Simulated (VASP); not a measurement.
Set up this calculation in VASP 6.6.1, as the native input.

| Property | Result |
| --- | --- |
| Task | single point |
| Functional | HSE06 |
| Potentials or basis | VASP PAW PBE potentials, release 64 (Cu, Cl) |
| Cutoff | 520 eV |
| k mesh | 6 × 6 × 6 |
| Occupations | gaussian, width 0.01 eV |
| Spin | no spin polarisation |
| Dipole correction | no |
| Grid for exact exchange (PRECFOCK) | Normal |
| Further INCAR settings | ALGO = Normal; EDIFF = 1e-06; NBANDS = 16 |
| Share of exact exchange | 0.25 |
| Screening parameter | 0.2079 1/Å |

Crystal: CuCl.

```
Cu Cl
1.0
     1.89422    1.09363    3.09295
    -1.89422    1.09363    3.09295
     0.00000   -2.18726    3.09295
Cu Cl
1 1
Direct
  0.99149 0.99149 0.99149
  0.24151 0.24151 0.24151
```

The input as run:

POSCAR

```
CuCl
1.0
    1.8942224161      1.0936298218      3.0929521867
   -1.8942224161      1.0936298218      3.0929521867
    0.0000000000     -2.1872596437      3.0929521867
Cu Cl
1 1
Direct
    0.9914879731      0.9914879731      0.9914879731
    0.2415120269      0.2415120269      0.2415120269
```

INCAR.step1

```
SYSTEM = CuCl
PREC = Accurate
ENCUT = 520
EDIFF = 1E-5
ISMEAR = 0
SIGMA = 0.01
LREAL = .FALSE.
LASPH = .TRUE.
NELM = 120
ALGO = Normal
ISIF = 2
LWAVE = .TRUE.
LCHARG = .FALSE.
GGA = PE
NBANDS = 16
GGA_COMPAT = .FALSE.
```

INCAR.step2

```
SYSTEM = CuCl
PREC = Accurate
ENCUT = 520
EDIFF = 1E-6
ISMEAR = 0
SIGMA = 0.01
LREAL = .FALSE.
LASPH = .TRUE.
NELM = 120
ALGO = Normal
ISIF = 2
LWAVE = .FALSE.
LCHARG = .FALSE.
GGA = PE
LHFCALC = .TRUE.
HFSCREEN = 0.2079
PRECFOCK = Normal
ISTART = 1
NBANDS = 16
GGA_COMPAT = .FALSE.
```

KPOINTS

```
regular mesh
0
G
  6 6 6
  0 0 0
```

Potentials or basis: VASP PAW PBE potentials, release 64 (Cu, Cl).

Run with:

```console
$ cat potpaw_PBE.64/Cu/POTCAR potpaw_PBE.64/Cl/POTCAR > POTCAR
$ cp INCAR.step1 INCAR
$ mpirun -np 1 vasp_std > vasp.out
$ cp INCAR.step2 INCAR
$ mpirun -np 1 vasp_std > vasp.out
```

It gave:

```json
{
 "Pressure": "2.3 GPa",
 "Band gap on the k mesh": "2.37 eV"
}
```

Caveat: the PAW data sets were made with another functional, which shifts forces and pressure a little.

Run time: 39 min on 1 thread of Intel(R) Xeon(R) Platinum 8488C (Sapphire Rapids) (shared host), peak memory 0.29 GiB.
